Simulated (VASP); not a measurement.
Input of a VASP 6.6.1 run:

POSCAR

```
C
1.0
    0.0000000000      1.7801241411      1.7801241411
    1.7801241411      0.0000000000      1.7801241411
    1.7801241411      1.7801241411      0.0000000000
C
2
Direct
    0.0000000000      0.0000000000      0.0000000000
    0.2500000000      0.2500000000      0.2500000000
```

INCAR.step1

```
  PREC = Accurate
  ENCUT = 660
  ISMEAR = 0
  SIGMA = 0.01
  LREAL = F
  LASPH = T
  NELM = 120
  NBANDS = 11
  GGA = PE
  ALGO = Normal
  EDIFF = 1E-5
  LWAVE = T
  LCHARG = F
  GGA_COMPAT = F
```

INCAR.step2

```
  PREC = Accurate
  ENCUT = 660
  EDIFF = 1E-6
  ISMEAR = 0
  SIGMA = 0.01
  LREAL = F
  LASPH = T
  NELM = 120
  ALGO = Normal
  ISIF = 2
  LWAVE = F
  LCHARG = F
  METAGGA = R2SCAN
  LMIXTAU = T
  NBANDS = 11
  ISTART = 1
  GGA_COMPAT = F
```

The input KPOINTS:

```
regular mesh
0
Gamma
  6 6 6
```

Potentials or basis: VASP PAW PBE potentials, release 64 (C).

The run is started by

```sh
$ cat potpaw_PBE.64/C/POTCAR > POTCAR
$ cp INCAR.step1 INCAR
$ mpirun -np 1 vasp_std > vasp.out
$ cp INCAR.step2 INCAR
$ mpirun -np 1 vasp_std > vasp.out
```

Q: Estimate the pressure.

A: 0.2 GPa.

Q: Estimate the band gap on the k mesh.

A: 4.36 eV, indirect (least direct gap 5.85 eV).

Caveat: the k points lie up to 0.51 Å⁻¹ apart; the PAW data sets were made with another functional, which shifts forces and pressure a little. r2SCAN opens gaps a little over a GGA but as a rule still falls short of measured ones.

Time and hardware: the r2SCAN single point behind this (2 atoms in its input) took 21 s of wall time on one MPI rank of Intel Xeon 8259CL. The host was shared with other jobs, which can slow a run.
